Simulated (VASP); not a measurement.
# LiH (Fm-3m) in VASP: further runs

The runs below take LiH through relaxation of cell and atoms, single point, with PBE.

Program: VASP 6.6.1. These are calculated values, not measurements. Logs are shortened: lines on timing, memory, paths and dates and some standing lists are left out, and cuts for length are marked.

## Step 1: The cell of the first run

Symmetry: Fm-3m, No. 225, cubic system. The conventional cell has a = 4.074 Å, b = 4.074 Å, c = 4.074 Å, α = 90.00°, β = 90.00°, γ = 90.00°. Li (site symmetry m-3m) has 6 H at 2.04 Å within 2.7 Å. H (site symmetry m-3m) has 6 Li at 2.04 Å within 2.7 Å.

## Step 2: Relaxation of cell and atoms, PBE

Contents of INCAR:

```
SYSTEM = LiH
  ALGO = Normal
  EDIFF = 1E-7
  EDIFFG = -0.002
  ENCUT = 750
  GGA = PE
  GGA_COMPAT = .FALSE.
  IBRION = 2
  ISIF = 3
  ISMEAR = 0
  LASPH = .TRUE.
  LCHARG = .FALSE.
  LREAL = .FALSE.
  LWAVE = .FALSE.
  NELM = 120
  NELMIN = 4
  NSW = 100
  PREC = Accurate
  SIGMA = 0.02
```

Contents of KPOINTS:

```
k-points
0
G
  10 10 10
  0 0 0
```

Contents of POSCAR:

```
LiH
1.0
    0.0000000000      2.0367500000      2.0367500000
    2.0367500000      0.0000000000      2.0367500000
    2.0367500000      2.0367500000      0.0000000000
Li H
1 1
Direct
    0.0000000000      0.0000000000      0.0000000000
    0.5000000000      0.5000000000      0.5000000000
```

Potentials or basis: VASP PAW PBE potentials, release 64 (Li_sv, H).

On the command line:

```bash
$ cat potpaw_PBE.64/Li_sv/POTCAR potpaw_PBE.64/H/POTCAR > POTCAR
$ mpirun -np 1 vasp_std > vasp.out
```

OUTCAR:

```text
SYSTEM = LiH
   EDIFF = 1E-7
   EDIFFG = -0.002
   ENCUT = 750
   GGA = PE
   IBRION = 2
   ISIF = 3
   ISMEAR = 0
   LASPH = .TRUE.
   LREAL = .FALSE.
   NELM = 120
   NELMIN = 4
   NSW = 100
   PREC = Accurate

 ion  position               nearest neighbor table
   1  0.000  0.000  0.000-
   2  0.500  0.500  0.500-

  LATTYP: Found a face centered cubic cell.
 ALAT       =     4.0735000000

  Lattice vectors:

 A1 = (   0.0000000000,   2.0367500000,   2.0367500000)
 A2 = (   2.0367500000,   0.0000000000,   2.0367500000)
 A3 = (   2.0367500000,   2.0367500000,   0.0000000000)

Analysis of symmetry for initial positions (statically):
=====================================================================
 Subroutine PRICEL returns:
 Original cell was already a primitive cell.

 Routine SETGRP: Setting up the symmetry group for a
 face centered cubic supercell.

 Subroutine GETGRP returns: Found 48 space group operations
 (whereof 48 operations were pure point group operations)
 out of a pool of 48 trial point group operations.

The static configuration has the point symmetry O_h .

Analysis of symmetry for dynamics (positions and initial velocities):
=====================================================================
 Subroutine PRICEL returns:
 Original cell was already a primitive cell.

 Routine SETGRP: Setting up the symmetry group for a
 face centered cubic supercell.

 Subroutine GETGRP returns: Found 48 space group operations
 (whereof 48 operations were pure point group operations)
 out of a pool of 48 trial point group operations.

The dynamic configuration has the point symmetry O_h .

 Subroutine INISYM returns: Found 48 space group operations
 (whereof 48 operations are pure point group operations),
 and found     1 'primitive' translations

----------------------------------------------------------------------------------------

                                     Primitive cell

  volume of cell :      16.8983

  direct lattice vectors                    reciprocal lattice vectors
     0.000000000  2.036750000  2.036750000    -0.245489137  0.245489137  0.245489137
     2.036750000  0.000000000  2.036750000     0.245489137 -0.245489137  0.245489137
     2.036750000  2.036750000  0.000000000     0.245489137  0.245489137 -0.245489137

  length of vectors
     2.880399473  2.880399473  2.880399473     0.425199658  0.425199658  0.425199658

  position of ions in fractional coordinates (direct lattice)
     0.000000000  0.000000000  0.000000000
     0.500000000  0.500000000  0.500000000

  ion indices of the primitive-cell ions
   primitive index   ion index
                 1           1
                 2           2

----------------------------------------------------------------------------------------

 KPOINTS: k-points

Automatic generation of k-mesh.
 Grid dimensions read from file:
 generate k-points for:   10   10   10

 Generating k-lattice:

  Cartesian coordinates                     Fractional coordinates (reciprocal lattice)
    -0.024548914  0.024548914  0.024548914     0.100000000  0.000000000  0.000000000
     0.024548914 -0.024548914  0.024548914     0.000000000  0.100000000  0.000000000
     0.024548914  0.024548914 -0.024548914     0.000000000  0.000000000  0.100000000

  Length of vectors
     0.042519966  0.042519966  0.042519966

  Shift w.r.t. Gamma in fractional coordinates (k-lattice)
     0.000000000  0.000000000  0.000000000

 Subroutine IBZKPT returns following result:
 ===========================================

 Found     47 irreducible k-points:

 Following reciprocal coordinates:
            Coordinates               Weight
  0.000000  0.000000  0.000000      1.000000
  0.100000  0.000000  0.000000      8.000000
  0.200000  0.000000  0.000000      8.000000
  0.300000  0.000000  0.000000      8.000000
  0.400000  0.000000  0.000000      8.000000
  0.500000  0.000000  0.000000      4.000000
[... 16 lines left out ...]
  0.300000  0.300000  0.000000      6.000000
  0.400000  0.300000  0.000000     24.000000
 [... further k-points ...]
   k-points           NKPTS =     47   k-points in BZ     NKDIM =     47   number of bands    NBANDS=      6
   number of dos      NEDOS =    301   number of ions     NIONS =      2
   total plane-waves  NPLWV =  21952
   dimension x,y,z NGX =    28 NGY =   28 NGZ =   28
   dimension x,y,z NGXF=    56 NGYF=   56 NGZF=   56
   ions per type =               1   1
   NGX,Y,Z   is equivalent  to a cutoff of  16.16, 16.16, 16.16 a.u.
   NGXF,Y,Z  is equivalent  to a cutoff of  32.32, 32.32, 32.32 a.u.
 SYSTEM =  LiH
   PREC   = accura    normal or accurate (medium, high low for compatibility)
   ISTART =      0    job   : 0-new  1-cont  2-samecut
   ICHARG =      2    charge: 1-file 2-atom 10-const
   ISPIN  =      1    spin polarized calculation?
   LNONCOLLINEAR =      F non collinear calculations
   LSORBIT =      F    spin-orbit coupling
   LASPH  =      T    aspherical Exc in radial PAW
   ENCUT  =  750.0 eV  55.12 Ry    7.42 a.u.   6.43  6.43  6.43*2*pi/ulx,y,z
   NELM   =    120;   NELMIN=  4; NELMDL= -5     # of ELM steps
   EDIFF  = 0.1E-06   stopping-criterion for ELM
   LREAL  =      F    real-space projection
   EDIFFG = -.2E-02   stopping-criterion for IOM
   NSW    =    100    number of steps for IOM
   IBRION =      2    ionic relax: 0-MD 1-quasi-New 2-CG
   NFREE  =      1    steps in history (QN), initial steepest desc. (CG)
   ISIF   =      3    stress and relaxation
   ISYM   =      2    0-nonsym 1-usesym 2-fastsym
   POTIM  = 0.5000    time-step for ionic-motion
   TEBEG  =    0.0;   TEEND  =   0.0 temperature during run
   PSTRESS=    0.0 pullay stress
   NELECT =       4.0000    total number of electrons
   NUPDOWN=      -1.0000    fix difference up-down
   EMIN   =  10.00;   EMAX   =-10.00  energy-range for DOS
   EFERMI =   0.00;   METHOD = LEGACY
   ISMEAR =     0;   SIGMA  =   0.02  broadening in eV -4-tet -1-fermi 0-gaus
   EFERMI_NEDOS =   21; number of points for ismear=-14 and -15
   IALGO  =     38    algorithm
   IMIX   =      4    mixing-type and parameters
     AMIX     =   0.40;   BMIX     =  1.00
     AMIX_MAG =   1.60;   BMIX_MAG =  1.00
  volume/ion in A,a.u.               =       8.45        57.02
  Fermi-wavevector in a.u.,A,eV,Ry     =   1.012699  1.913724 13.953585  1.025560
  Thomas-Fermi vector in A             =   2.145824
   LORBIT       =      0    0 simple, 1 ext, 2 COOP (PROOUT), +10 PAW based schemes
   GGA     = PE    functional components
   LHFCALC =     F    Hartree Fock is set to
   AEXX    =    0.0000 exact exchange contribution
   IVDW    =     0    specifies the selected vdW correction
   LEPSILON=     F    determine dielectric tensor
   LRPA    =     F    only Hartree local field effects (RPA)
 conjugate gradient relaxation of ions
 non-spin polarized calculation
 Gauss-broadening in eV      SIGMA  =   0.02
  energy-cutoff  :      750.00
  volume of cell :       16.90
 maximum number of plane-waves:       804
 NGX is ok and might be reduce to    28

--------------------------------------- Ionic step        1  -------------------------------------------

 number of electron       3.9999999 magnetization

 Free energy of the ion-electron system (eV)
  ---------------------------------------------------
  ext. energy  EPLUGINS =         0.00000000
  ---------------------------------------------------
  free energy    TOTEN  =        -6.12232238 eV

  energy without entropy =       -6.12232238  energy(sigma->0) =       -6.12232238

------------------------ aborting loop because EDIFF is reached ----------------------------------------

  FORCE on cell =-STRESS in cart. coord.  units (eV):
  Direction    XX          YY          ZZ          XY          YZ          ZX
  --------------------------------------------------------------------------------------
  -------------------------------------------------------------------------------------
  Total       -0.1921778     -0.1921778     -0.1921778     -0.0000000     -0.0000000     -0.0000000
  in kB      -18.2209365    -18.2209365    -18.2209365     -0.0000000     -0.0000000     -0.0000000
  external PRESSURE =     -18.2209365 kB  Pullay stress =       0.0000000 kB

 VOLUME and BASIS-vectors are now :
 -----------------------------------------------------------------------------
  energy-cutoff  :      750.00
  volume of cell :       16.90
      direct lattice vectors                 reciprocal lattice vectors
     0.000000000  2.036750000  2.036750000    -0.245489137  0.245489137  0.245489137
     2.036750000  0.000000000  2.036750000     0.245489137 -0.245489137  0.245489137
     2.036750000  2.036750000  0.000000000     0.245489137  0.245489137 -0.245489137
[... 73 lines left out ...]
 POSITION                                       TOTAL-FORCE (eV/Angst)
 -----------------------------------------------------------------------------------
      0.00000      0.00000      0.00000         0.000000     -0.000000     -0.000000
      2.00289      2.00289      2.00289        -0.000000      0.000000      0.000000
 -----------------------------------------------------------------------------------
    total drift:                                0.000000      0.000000      0.000000

  FREE ENERGIE OF THE ION-ELECTRON SYSTEM (eV)
  ---------------------------------------------------
  free  energy   TOTEN  =        -6.1275181144 eV

  energy  without entropy=       -6.1275181144  energy(sigma->0) =       -6.12751811

--------------------------------------- Ionic step        4  -------------------------------------------

 number of electron       4.0000001 magnetization

 Free energy of the ion-electron system (eV)
  ---------------------------------------------------
  ext. energy  EPLUGINS =         0.00000000
  ---------------------------------------------------
  free energy    TOTEN  =        -6.12753939 eV

  energy without entropy =       -6.12753939  energy(sigma->0) =       -6.12753939

 E-fermi :   0.3133     XC(G=0):  -8.5312

 val. band max:        0.1134563044   @ k =   0.5000   0.5000   0.0000
 cond. band min:       3.0911417614   @ k =   0.5000   0.5000   0.0000
 fundamental gap:      2.9776854570
 Fermi energy:         0.3133131203

 k-point     1 :       0.0000    0.0000    0.0000
  band No.  band energies     occupation
      1     -44.1602      2.00000
      2      -5.3479      2.00000
      3      16.2665      0.00000
      4      18.0646      0.00000
      5      18.0646      0.00000
      6      18.0646      0.00000

 k-point     2 :       0.1000    0.0000    0.0000
  band No.  band energies     occupation
      1     -44.1557      2.00000
      2      -5.1715      2.00000
      3      14.7828      0.00000
      4      17.0682      0.00000
      5      17.6738      0.00000
      6      17.6738      0.00000
[... 181 lines left out ...]
 k-point    23 :       0.3000    0.3000    0.0000
  band No.  band energies     occupation
      1     -44.1196      2.00000
      2      -3.1131      2.00000
      3       8.7162      0.00000
      4      12.3906      0.00000
      5      12.3906      0.00000
      6      15.6264      0.00000

 k-point    24 :       0.4000    0.3000    0.0000
  band No.  band energies     occupation
      1     -44.1105      2.00000
      2      -2.2170      2.00000
      3       6.8200      0.00000
      4      10.6162      0.00000
      5      11.9481      0.00000
      6      16.3922      0.00000

 [... further k-points ...]

------------------------ aborting loop because EDIFF is reached ----------------------------------------

  FORCE on cell =-STRESS in cart. coord.  units (eV):
  Direction    XX          YY          ZZ          XY          YZ          ZX
  --------------------------------------------------------------------------------------
  -------------------------------------------------------------------------------------
  Total        0.0005582      0.0005582      0.0005582     -0.0000000     -0.0000000      0.0000000
  in kB        0.0558575      0.0558575      0.0558575     -0.0000000     -0.0000000      0.0000000
  external PRESSURE =       0.0558575 kB  Pullay stress =       0.0000000 kB

 VOLUME and BASIS-vectors are now :
 -----------------------------------------------------------------------------
  energy-cutoff  :      750.00
  volume of cell :       16.01
      direct lattice vectors                 reciprocal lattice vectors
    -0.000000000  2.000493756  2.000493756    -0.249938296  0.249938296  0.249938296
     2.000493756 -0.000000000  2.000493756     0.249938296 -0.249938296  0.249938296
     2.000493756  2.000493756 -0.000000000     0.249938296  0.249938296 -0.249938296

 POSITION                                       TOTAL-FORCE (eV/Angst)
 -----------------------------------------------------------------------------------
      2.00049      2.00049     -0.00000        -0.000000      0.000000     -0.000000
      2.00049      2.00049      2.00049         0.000000      0.000000      0.000000
 -----------------------------------------------------------------------------------
    total drift:                                0.000000      0.000000      0.000000

  FREE ENERGIE OF THE ION-ELECTRON SYSTEM (eV)
  ---------------------------------------------------
  free  energy   TOTEN  =        -6.1275393940 eV

  energy  without entropy=       -6.1275393940  energy(sigma->0) =       -6.12753939

 reached required accuracy - stopping structural energy minimisation
```

Wall time 52 s (1 thread of Intel Xeon 8481C, shared host); peak memory 0.15 GiB.

Results:

* Free energy: -6.1275 eV
* Relaxed volume: 8.01 Å³/atom
* Relaxed cell: a = 2.829 Å, b = 2.829 Å, c = 2.829 Å, α = 60.00°, β = 60.00°, γ = 60.00°
* Space group after relaxing (to 0.1 Å): Fm-3m (No. 225)
* Energy gained by relaxing: 2.6 meV/atom
* Ionic steps: 4
* Pressure after relaxing: 0.0 GPa
* Band gap on the k mesh: 2.98 eV

Step by step:
```tsv
step	energy change (eV)	largest force (eV/Å)	pressure (GPa)	volume (Å³)
1	0.0000	0.0000	-1.82	16.90
2	-0.0023	0.0000	-1.38	16.66
3	-0.0052	0.0000	-0.13	16.07
4	-0.0052	0.0000	0.01	16.01
```

Final structure:
```
Li H
1.0
     0.00000    2.00049    2.00049
     2.00049    0.00000    2.00049
     2.00049    2.00049    0.00000
Li H
1 1
Direct
  0.00000 0.00000 0.00000
  0.50000 0.50000 0.50000
```

(Continued in part 2 of 2.)
